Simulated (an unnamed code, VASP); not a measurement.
# Two plane-wave programs on WS2

```
CELL_PARAMETERS angstrom
3.18352 0.00000 0.00000
-1.59176 2.75701 0.00000
0.00000 0.00000 16.95058
ATOMIC_POSITIONS crystal
W 0.00000 0.00000 0.00000
S 0.33333 0.66667 0.09200
S 0.33333 0.66667 0.90800
```

Alike in both runs: functional r2SCANh; k mesh 5 × 5 × 1; occupations fermi-dirac, width 0.05 eV; no spin polarisation.

```csv
,VASP,unnamed code
version,VASP 6.6.1,unnamed code
potentials or method,"VASP PAW PBE potentials, release 64 (W_sv, S)",unnamed-code PAW
plane-wave cutoff (eV),520,500
valence electrons in the cell,26,26
task,single point,band structure
```

```csv
,VASP,unnamed code,unnamed code less VASP
gap on the k mesh at the Fermi level (eV),2.84,2.82,-0.020
rms of the force components (eV/Å),0.080,0.081,+0.0007
```

VASP's potentials were made for PBE, not for r2SCANh. Atom by atom the forces differ by 0.001 eV/Å (rms over components). The functional is the same, so the differences come from potentials, cutoffs and numerics.

The k mesh is coarse, so the values compare programs but aren't converged. Neither program's run includes spin-orbit coupling.

Cost of the runs:

|  | VASP | unnamed code |
| --- | --- | --- |
| wall time | not given | 9.2 min |
| run on | 1 core | 2 threads |
| processor | Intel Xeon Platinum 8259CL (Skylake/Cascade Lake) | Intel Xeon at 2.5 GHz (Skylake/Cascade Lake) |
| launch command | `mpirun -np 1 vasp_std > vasp.out` | `dft run input.yaml --threads 2 --pin off --max-ram 5632MiB --backend cpu --events-out ev --progress --plain --runs-dir out` |

Each time is that of a single run on a host shared with other jobs, which can slow it. A time includes anything else that the run computed. The unnamed code was a development build.
